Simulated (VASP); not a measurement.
# Mg4SiPt2 (P1) in VASP: single point with PBE

Aim: the single point of Mg4SiPt2 with PBE.

Program: VASP 6.6.1. These are calculated values, not measurements. Logs are shortened: lines on timing, memory, paths and dates and some standing lists are left out, and cuts for length are marked.

## Step 1: The cell of the first run

The typed cell holds 7 atoms: a = 4.316 Å, b = 4.191 Å, c = 8.491 Å, α = 90.41°, β = 88.31°, γ = 60.96°.

## Step 2: Single point, PBE

INCAR reads:

```
PREC = Accurate
ENCUT = 520
EDIFF = 1E-6
ISMEAR = 1
SIGMA = 0.15
LREAL = F
LASPH = T
NELM = 120
ALGO = Normal
ISIF = 2
LWAVE = F
LCHARG = F
GGA = PE
NBANDS = 25
GGA_COMPAT = F
```

KPOINTS reads:

```
Automatic mesh
0
Gamma
  4 4 2
```

POSCAR reads:

```
Mg4SiPt2
1.0
    2.2194560000      3.7008490000      0.0624020000
   -2.0955460000      3.6293090000     -0.0151330000
    0.1556910000      0.0547990000      8.4892000000
Mg Pt Si
4 2 1
Direct
    0.3294137042      0.3681726592      0.6018043494
    0.7009670191      0.6599625768      0.0918773818
    0.3683042760      0.3395422165      0.9252699158
    0.6872870540      0.6569050816      0.4135270529
    0.3518655763      0.3103149424      0.2487238939
    0.6470888525      0.6694343393      0.7677657390
    0.0007734229      0.0036853011      0.7549514096
```

Potentials or basis: VASP PAW PBE potentials, release 64 (Mg, Pt, Si).

Command:

```console
$ cat potpaw_PBE.64/Mg/POTCAR potpaw_PBE.64/Pt/POTCAR potpaw_PBE.64/Si/POTCAR > POTCAR
$ mpirun -np 1 vasp_std > vasp.out
```

OUTCAR:

```text
PREC = Accurate
   ENCUT = 520
   EDIFF = 1E-6
   ISMEAR = 1
   LREAL = F
   LASPH = T
   NELM = 120
   ISIF = 2
   GGA = PE

 ion  position               nearest neighbor table
   1  0.329  0.368  0.602-   7 2.64   6 2.69   3 2.76   7 2.84   4 2.85   6 2.89   7 2.89   6 2.95
                             4 2.96   5 3.00   4 3.02
   2  0.701  0.660  0.092-   5 2.70   4 2.73   6 2.77   3 2.80   5 2.84   3 2.84   5 2.87   3 2.90

   3  0.368  0.340  0.925-   6 2.59   7 2.74   5 2.75   1 2.76   6 2.77   2 2.80   2 2.84   7 2.87
                             2 2.90   7 2.98   6 3.08
   4  0.687  0.657  0.414-   2 2.73   5 2.81   5 2.83   1 2.85   5 2.88   1 2.96   6 3.01   1 3.02

   5  0.352  0.310  0.249-   2 2.70   3 2.75   4 2.81   4 2.83   2 2.84   2 2.87   4 2.88   1 3.00

   6  0.647  0.669  0.768-   7 2.44   7 2.45   7 2.52   3 2.59   1 2.69   2 2.77   3 2.77   1 2.89
                             1 2.95   4 3.01   3 3.08
   7  0.001  0.004  0.755-   6 2.44   6 2.45   6 2.52   1 2.64   3 2.74   1 2.84   3 2.87   1 2.89
                             3 2.98

  LATTYP: Found a triclinic cell.
 ALAT       =     4.3162914531
 B/A-ratio  =     0.9709432652
 C/A-ratio  =     1.9671527019
 COS(alpha) =     0.0071898321
 COS(beta)  =     0.0363978606
 COS(gamma) =     0.4855879915

  Lattice vectors:

 A1 = (  -4.3150020000,  -0.0715400000,  -0.0775350000)
 A2 = (  -2.0955460000,   3.6293090000,  -0.0151330000)
 A3 = (  -0.1556910000,  -0.0547990000,  -8.4892000000)

Analysis of symmetry for initial positions (statically):
=====================================================================
 Subroutine PRICEL returns:
 Original cell was already a primitive cell.

 Routine SETGRP: Setting up the symmetry group for a
 triclinic supercell.

 Subroutine GETGRP returns: Found  1 space group operations
 (whereof  1 operations were pure point group operations)
 out of a pool of  2 trial point group operations.

The static configuration has the point symmetry C_1 .

Analysis of symmetry for dynamics (positions and initial velocities):
=====================================================================
 Subroutine PRICEL returns:
 Original cell was already a primitive cell.

 Routine SETGRP: Setting up the symmetry group for a
 triclinic supercell.

 Subroutine GETGRP returns: Found  1 space group operations
 (whereof  1 operations were pure point group operations)
 out of a pool of  2 trial point group operations.

The dynamic configuration has the point symmetry C_1 .

 Subroutine INISYM returns: Found  1 space group operations
 (whereof  1 operations are pure point group operations),
 and found     1 'primitive' translations

----------------------------------------------------------------------------------------

                                     Primitive cell

  volume of cell :     134.1683

  direct lattice vectors                    reciprocal lattice vectors
     2.219456000  3.700849000  0.062402000     0.229642673  0.132573474 -0.005067402
    -2.095546000  3.629309000 -0.015133000    -0.234137540  0.140358753  0.003388021
     0.155691000  0.054799000  8.489200000    -0.002105424 -0.000724309  0.117840019

  length of vectors
     4.315803780  4.190874117  8.490804394     0.265211542  0.273006311  0.117861051

  position of ions in fractional coordinates (direct lattice)
     0.329413704  0.368172659  0.601804349
     0.700967019  0.659962577  0.091877382
     0.368304276  0.339542217  0.925269916
     0.687287054  0.656905082  0.413527053
     0.351865576  0.310314942  0.248723894
     0.647088852  0.669434339  0.767765739
     0.000773423  0.003685301  0.754951410

  ion indices of the primitive-cell ions
   primitive index   ion index
                 1           1
                 2           2
                 3           3
                 4           4
                 5           5
                 6           6
                 7           7

----------------------------------------------------------------------------------------

 KPOINTS: Automatic mesh

Automatic generation of k-mesh.
 Grid dimensions read from file:
 generate k-points for:    4    4    2

 Generating k-lattice:

  Cartesian coordinates                     Fractional coordinates (reciprocal lattice)
     0.057410668  0.033143368 -0.001266851     0.250000000 -0.000000000  0.000000000
    -0.058534385  0.035089688  0.000847005     0.000000000  0.250000000  0.000000000
    -0.001052712 -0.000362154  0.058920009     0.000000000 -0.000000000  0.500000000

  Length of vectors
     0.066302885  0.068251578  0.058930526

  Shift w.r.t. Gamma in fractional coordinates (k-lattice)
     0.000000000  0.000000000  0.000000000

 Subroutine IBZKPT returns following result:
 ===========================================

 Found     20 irreducible k-points:

 Following reciprocal coordinates:
            Coordinates               Weight
  0.000000  0.000000  0.000000      1.000000
  0.250000  0.000000  0.000000      2.000000
  0.500000  0.000000  0.000000      1.000000
 -0.000000  0.250000  0.000000      2.000000
  0.250000  0.250000  0.000000      2.000000
  0.500000  0.250000  0.000000      2.000000
[... 12 lines left out ...]
  0.250000  0.500000  0.500000      2.000000
  0.500000  0.500000  0.500000      1.000000
   k-points           NKPTS =     20   k-points in BZ     NKDIM =     20   number of bands    NBANDS=     25
   number of dos      NEDOS =    301   number of ions     NIONS =      7
   total plane-waves  NPLWV =  65536
   dimension x,y,z NGX =    32 NGY =   32 NGZ =   64
   dimension x,y,z NGXF=    64 NGYF=   64 NGZF=  128
   ions per type =               4   2   1
   NGX,Y,Z   is equivalent  to a cutoff of  12.33, 12.69, 12.53 a.u.
   NGXF,Y,Z  is equivalent  to a cutoff of  24.65, 25.39, 25.06 a.u.
 SYSTEM =  unknown system
   PREC   = accura    normal or accurate (medium, high low for compatibility)
   ISTART =      0    job   : 0-new  1-cont  2-samecut
   ICHARG =      2    charge: 1-file 2-atom 10-const
   ISPIN  =      1    spin polarized calculation?
   LNONCOLLINEAR =      F non collinear calculations
   LSORBIT =      F    spin-orbit coupling
   LASPH  =      T    aspherical Exc in radial PAW
   ENCUT  =  520.0 eV  38.22 Ry    6.18 a.u.   8.02  7.79 15.79*2*pi/ulx,y,z
   NELM   =    120;   NELMIN=  2; NELMDL= -5     # of ELM steps
   EDIFF  = 0.1E-05   stopping-criterion for ELM
   LREAL  =      F    real-space projection
   EDIFFG = 0.1E-04   stopping-criterion for IOM
   NSW    =      0    number of steps for IOM
   IBRION =     -1    ionic relax: 0-MD 1-quasi-New 2-CG
   NFREE  =      0    steps in history (QN), initial steepest desc. (CG)
   ISIF   =      2    stress and relaxation
   ISYM   =      2    0-nonsym 1-usesym 2-fastsym
   POTIM  = 0.5000    time-step for ionic-motion
   TEBEG  =    0.0;   TEEND  =   0.0 temperature during run
   PSTRESS=    0.0 pullay stress
   NELECT =      32.0000    total number of electrons
   NUPDOWN=      -1.0000    fix difference up-down
   EMIN   =  10.00;   EMAX   =-10.00  energy-range for DOS
   EFERMI =   0.00;   METHOD = LEGACY
   ISMEAR =     1;   SIGMA  =   0.15  broadening in eV -4-tet -1-fermi 0-gaus
   EFERMI_NEDOS =   21; number of points for ismear=-14 and -15
   IALGO  =     38    algorithm
   IMIX   =      4    mixing-type and parameters
     AMIX     =   0.40;   BMIX     =  1.00
     AMIX_MAG =   1.60;   BMIX_MAG =  1.00
  volume/ion in A,a.u.               =      19.17       129.34
  Fermi-wavevector in a.u.,A,eV,Ry     =   1.015254  1.918553 14.024090  1.030742
  Thomas-Fermi vector in A             =   2.148530
   LORBIT       =      0    0 simple, 1 ext, 2 COOP (PROOUT), +10 PAW based schemes
   GGA     = PE    functional components
   LHFCALC =     F    Hartree Fock is set to
   AEXX    =    0.0000 exact exchange contribution
   IVDW    =     0    specifies the selected vdW correction
   LEPSILON=     F    determine dielectric tensor
   LRPA    =     F    only Hartree local field effects (RPA)
 non-spin polarized calculation
 Methfessel and Paxton  Order N= 1 SIGMA  =   0.15
  energy-cutoff  :      520.00
  volume of cell :      134.17
 maximum number of plane-waves:      3634
   NGX = 17   NGY = 15   NGZ = 31

 number of electron      32.0000001 magnetization

 Free energy of the ion-electron system (eV)
  ---------------------------------------------------
  ext. energy  EPLUGINS =         0.00000000
  ---------------------------------------------------
  free energy    TOTEN  =       -26.57273006 eV

  energy without entropy =      -26.57030305  energy(sigma->0) =      -26.57192105

 E-fermi :   5.0349     XC(G=0):  -9.8435

 val. band max:        5.0342333455   @ k =   0.5000   0.2500   0.5000
 cond. band min:       5.0417543419   @ k =  -0.2500   0.2500   0.5000
 fundamental gap:      0.0075209964
 Fermi energy:         5.0348971292

 k-point     1 :       0.0000    0.0000    0.0000
  band No.  band energies     occupation
      1      -5.6277      2.00000
      2      -1.0758      2.00000
      3      -0.6432      2.00000
      4      -0.4931      2.00000
      5      -0.2432      2.00000
      6       0.9127      2.00000
[... 17 lines left out ...]
     24      10.3462      0.00000
     25      10.4660      0.00000

 k-point     2 :       0.2500    0.0000    0.0000
  band No.  band energies     occupation
      1      -4.9816      2.00000
      2      -1.1775      2.00000
      3      -0.4396      2.00000
      4      -0.1768      2.00000
      5      -0.0616      2.00000
      6       1.0112      2.00000
[... 17 lines left out ...]
     24      10.4172      0.00000
     25      10.9143      0.00000

 k-point     3 :       0.5000    0.0000    0.0000
  band No.  band energies     occupation
      1      -3.8895      2.00000
      2      -1.9175      2.00000
      3      -0.1266      2.00000
      4       0.3168      2.00000
      5       0.5886      2.00000
      6       0.6612      2.00000
[... 17 lines left out ...]
     24       9.6759      0.00000
     25      10.8079      0.00000

 k-point     4 :      -0.0000    0.2500    0.0000
  band No.  band energies     occupation
      1      -4.9556      2.00000
      2      -1.1436      2.00000
      3      -0.4008      2.00000
      4      -0.1707      2.00000
      5      -0.0675      2.00000
      6       0.9789      2.00000
[... 17 lines left out ...]
     24      10.0733      0.00000
     25      10.8235      0.00000

 k-point     5 :       0.2500    0.2500    0.0000
  band No.  band energies     occupation
      1      -4.9626      2.00000
      2      -1.0657      2.00000
      3      -0.3966      2.00000
      4      -0.2246      2.00000
      5      -0.1299      2.00000
      6       1.0540      2.00000
[... 17 lines left out ...]
     24      10.1121      0.00000
     25      10.8833      0.00000

 k-point     6 :       0.5000    0.2500    0.0000
  band No.  band energies     occupation
      1      -3.9752      2.00000
      2      -1.3867      2.00000
      3      -0.0893      2.00000
      4       0.2453      2.00000
      5       0.3458      2.00000
      6       0.6536      2.00000
[... 17 lines left out ...]
     24      10.4371      0.00000
     25      10.6895      0.00000
[... 281 lines left out ...]
 k-point    17 :      -0.2500    0.2500    0.5000
  band No.  band energies     occupation
      1      -3.9509      2.00000
      2      -1.4746      2.00000
      3      -0.1827      2.00000
      4       0.3942      2.00000
      5       0.5073      2.00000
      6       0.6497      2.00000
[... 17 lines left out ...]
     24      10.2354      0.00000
     25      11.4618      0.00000

 k-point    18 :      -0.0000    0.5000    0.5000
  band No.  band energies     occupation
      1      -3.8642      2.00000
      2      -1.6713      2.00000
      3      -0.2188      2.00000
      4       0.4214      2.00000
      5       0.5928      2.00000
      6       0.8624      2.00000
[... 17 lines left out ...]
     24      10.7036      0.00000
     25      10.8591      0.00000

 k-point    19 :       0.2500    0.5000    0.5000
  band No.  band energies     occupation
      1      -3.9278      2.00000
      2      -1.3932      2.00000
      3      -0.1974      2.00000
      4       0.3527      2.00000
      5       0.5539      2.00000
      6       0.6033      2.00000
[... 17 lines left out ...]
     24       9.8219      0.00000
     25      11.2369      0.00000

 k-point    20 :       0.5000    0.5000    0.5000
  band No.  band energies     occupation
      1      -3.9061      2.00000
      2      -1.4894      2.00000
      3      -0.2692      2.00000
      4       0.3233      2.00000
      5       0.5357      2.00000
      6       0.8107      2.00000
[... 17 lines left out ...]
     24      10.6520      0.00000
     25      10.8281      0.00000

------------------------ aborting loop because EDIFF is reached ----------------------------------------

  FORCE on cell =-STRESS in cart. coord.  units (eV):
  Direction    XX          YY          ZZ          XY          YZ          ZX
  --------------------------------------------------------------------------------------
  -------------------------------------------------------------------------------------
  Total       -0.7897833      0.7984607      2.3103378     -0.8785203     -0.4697881     -1.1022637
  in kB       -9.4312382      9.5348604     27.5890194    -10.4908959     -5.6099993    -13.1627394
  external PRESSURE =       9.2308806 kB  Pullay stress =       0.0000000 kB

 VOLUME and BASIS-vectors are now :
 -----------------------------------------------------------------------------
  energy-cutoff  :      520.00
  volume of cell :      134.17
      direct lattice vectors                 reciprocal lattice vectors
     2.219456000  3.700849000  0.062402000     0.229642673  0.132573474 -0.005067402
    -2.095546000  3.629309000 -0.015133000    -0.234137540  0.140358753  0.003388021
     0.155691000  0.054799000  8.489200000    -0.002105424 -0.000724309  0.117840019

 POSITION                                       TOTAL-FORCE (eV/Angst)
 -----------------------------------------------------------------------------------
      0.05329      2.58830      5.12382         0.464613     -0.758079     -0.924516
      0.18709      4.99442      0.81372         0.027999     -0.046110      0.624224
      0.24997      2.64605      7.87265        -0.204161     -0.910748      0.663510
      0.21321      4.95032      3.54346        -0.005526      0.097794     -0.362876
      0.16939      2.44206      2.12873        -0.256243      0.343814      0.387758
      0.15289      4.86643      6.54797         0.196914      1.162693     -0.658080
      0.11153      0.05761      6.40893        -0.223596      0.110636      0.269980
 -----------------------------------------------------------------------------------
    total drift:                                0.000028      0.000994     -0.000087

  FREE ENERGIE OF THE ION-ELECTRON SYSTEM (eV)
  ---------------------------------------------------
  free  energy   TOTEN  =       -26.5727300573 eV

  energy  without entropy=      -26.5703030453  energy(sigma->0) =      -26.57192105
```

Run time: 71 s. Hardware: 1 thread of Intel Xeon 8481C, shared host; peak memory 0.28 GiB.

Results:

```yaml
Free_energy: -26.5727 eV
Pressure: 0.9 GPa
Largest_force: 1.350 eV/Å
Band_gap_on_the_k_mesh: zero (bands 16 and 17 overlap by 2.08 eV)
```

Forces on the atoms (eV/Å):
```
Mg   0.465 -0.758 -0.925
Mg   0.028 -0.046  0.624
Mg  -0.204 -0.911  0.664
Mg  -0.006  0.098 -0.363
Pt  -0.256  0.344  0.388
Pt   0.197  1.163 -0.658
Si  -0.224  0.111  0.270
```

Levels at points of the mesh, in eV from the Fermi level:
```tsv
k point	band 14	band 15	band 16	band 17	band 18	band 19
(0.00, 0.00, 0.00)	-0.06	0.68	1.30	1.56	2.58	3.20
(0.50, 0.00, 0.00)	-1.87	-1.80	-1.48	-0.69	1.98	2.41
(0.00, 0.50, 0.00)	-1.74	-1.67	-1.32	-0.72	1.65	1.90
(0.50, 0.50, 0.00)	-1.75	-1.66	-1.24	-0.75	1.61	1.91
(0.00, 0.00, 0.50)	-1.61	0.68	1.33	1.59	3.36	3.50
(0.50, 0.00, 0.50)	-1.74	-1.72	-0.63	-0.21	0.75	2.24
(0.00, 0.50, 0.50)	-1.90	-1.66	-0.48	-0.22	0.78	1.81
(0.50, 0.50, 0.50)	-1.85	-1.58	-0.48	-0.19	0.70	1.79
```

Caveat: the k points lie up to 0.43 Å⁻¹ apart, too coarse for converged energies and pressures of a metal; spin-orbit coupling is left out, which moves the levels of the heavy elements; forces of over 1 eV/Å act on the atoms, so gaps and moduli don't describe the material at rest.
